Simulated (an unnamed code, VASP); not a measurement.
Two plane-wave programs on NbCuP2

```
CELL_PARAMETERS angstrom
-3.57310 0.00002 0.00003
0.00019 -0.00042 -5.52551
0.00000 -6.18495 -0.00020
ATOMIC_POSITIONS crystal
Nb 0.99991 0.50001 0.99999
Nb 0.49994 0.50000 0.50002
Cu 0.00017 0.00001 0.99993
Cu 0.50028 0.99999 0.49990
P 0.49991 0.23048 0.83340
P 0.99993 0.23052 0.33338
P 0.49991 0.76951 0.83334
P 0.99995 0.76949 0.33338
```

Change from the starting cell: cell x2, atoms moved at random (sigma 0.05 Å) and cell strained at random (1.5 %), then relaxed without symmetry.

Alike in both runs: functional PBE; k mesh 6 × 4 × 4; occupations gaussian, width 0.2 eV; no spin polarisation.

The unnamed code relaxed the structure, and its values are those at the end. VASP's run is a single point on that final structure, the one shown.

|  | VASP | unnamed code |
| --- | --- | --- |
| version | VASP 6.6.1 | unnamed code |
| potentials or method | VASP PAW PBE potentials, release 64 (Nb_sv, Cu, P), cutoff 520 eV | scalar-relativistic, plane waves, PAW |
| valence electrons in the cell | 68 | 84 |

The unnamed code gave:

* gap on the k mesh at the Fermi level (eV): none
* pressure (GPa): 0.0
* rms of the force components (eV/Å): 0.003

Problem. What did VASP give for the same quantities?

Solution. gap on the k mesh at the Fermi level (eV): none; pressure (GPa): -0.2; rms of the force components (eV/Å): 0.009.

A gap of «none» marks a metal or a gap that the smearing closes. VASP's potentials hold 68 valence electrons a cell and the unnamed code's 84, so a difference there can come from the potentials and not from the codes.

How long it took:

|  | unnamed code | VASP |
| --- | --- | --- |
| wall time | 207 s | not given |
| run on | 1 thread | 1 core |
| processor | Arm Neoverse V2 | Intel Xeon Platinum 8375C (Ice Lake) |
| launch command | `dft run input.yaml --threads 1 --pin off --max-ram 3072MiB --backend cpu --events-out ev --progress --plain --runs-dir out` | `mpirun -np 1 vasp_std > vasp.out` |

Each time is that of a single run on a host shared with other jobs, which can slow it. The unnamed code's time covers its whole relaxation, of 5 steps. The unnamed code was a development build. These times show the scale of the cost.
